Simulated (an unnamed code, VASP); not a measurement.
## W in VASP and in the unnamed code

```
CELL_PARAMETERS angstrom
0.00000 -1.99913 -1.99913
0.00000 1.99913 -1.99913
3.99825 0.00000 0.00000
ATOMIC_POSITIONS crystal
W 0.52021 0.47979 0.48639
W 0.97979 0.02021 0.01361
```

Change from the starting cell: mode 4 frozen in at -0.081 Å and mode 6 at -0.054 Å (largest displacements).

Alike in both runs: task single point; functional PBEsol; k mesh 16 × 16 × 12; occupations gaussian, width 0.15 eV; no spin polarisation.

|  | VASP | unnamed code |
| --- | --- | --- |
| version | VASP 6.6.1 | unnamed code |
| potentials or method | VASP PAW PBE potentials, release 64 (W_sv) | scalar-relativistic, plane waves, PAW |
| plane-wave cutoff (eV) | 520 | 420 |
| valence electrons in the cell | 28 | 28 |

```csv
,VASP,unnamed code,unnamed code less VASP
gap on the k mesh at the Fermi level (eV),none,none,-
pressure (GPa),3.7,3.0,-0.67
"traceless stress, the component that is largest in VASP (GPa)",-3.57,-3.58,-0.007
rms of the force components (eV/Å),0.924,0.912,-0.0115
```

VASP's potentials were made for PBE, not for PBEsol, and the unnamed code warns of the same on its side. Atom by atom the forces differ by 0.011 eV/Å (rms over components). A gap of «none» marks a metal or a gap that the smearing closes.

Neither program's run includes spin-orbit coupling.

How long it took:

|  | VASP | unnamed code |
| --- | --- | --- |
| wall time | not given | 20 s |
| run on | 1 core | 2 threads |
| processor | Intel Xeon Platinum 8259CL (Skylake/Cascade Lake) | Arm Neoverse N1 |
| launch command | `mpirun -np 1 vasp_std > vasp.out` | `dft run input.yaml --threads 2 --pin off --max-ram 4096MiB --backend cpu --events-out ev --progress --plain --runs-dir out` |

Each time is that of a single run on a shared host, so it is rough. A time includes anything else that the run computed. The unnamed code was a development build. These times show the scale of the cost.
